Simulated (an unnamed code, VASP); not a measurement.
**BeCdO2: VASP beside the unnamed code**

```
Be Cd O
1.0
     3.05030    0.00000    0.00000
    -1.52515    2.64164    0.00000
     0.00000    0.00000    5.44214
Be Cd O
1 1 2
Direct
  0.33333 0.66667 0.01461
  0.66667 0.33333 0.52170
  0.33333 0.66667 0.29861
  0.66667 0.33333 0.91508
```

Alike in both runs: task single point; functional PBE0; k mesh 6 × 6 × 4; no spin polarisation.

|  | VASP | unnamed code |
| --- | --- | --- |
| version | VASP 6.6.1 | unnamed code |
| potentials or method | VASP PAW PBE potentials, release 64 (Be, Cd, O) | plane waves, PAW |
| plane-wave cutoff (eV) | 520 | 420 |
| occupations | gaussian, width 0.01 eV | fixed |
| valence electrons in the cell | 26 | 34 |

|  | VASP | unnamed code | unnamed code less VASP |
| --- | --- | --- | --- |
| gap on the k mesh at the Fermi level (eV) | 2.97 | 2.98 | +0.004 |
| pressure (GPa) | 1.0 | -0.6 | -1.58 |
| traceless stress, the component that is largest in VASP (GPa) | -1.48 | -1.72 | -0.234 |
| rms of the force components (eV/Å) | 0.042 | 0.093 | +0.0505 |

Atom by atom the forces differ by 0.074 eV/Å (rms over components). VASP's potentials hold 26 valence electrons a cell and the unnamed code's 34, so a difference there can come from the potentials and not from the codes. The unnamed code's warnings: stress exchange threshold loose, stress scf threshold loose.

How long it took:

- unnamed code: 56 s of wall time on 2 threads of an Arm Neoverse V1, started by `dft run input.yaml --threads 2 --pin off --max-ram 2211MiB --backend cpu --events-out ev --progress --plain --runs-dir out`.

Each run was timed once on a host shared with other jobs, which can slow it. A run may also have computed things that aren't shown. The unnamed code was a development build.
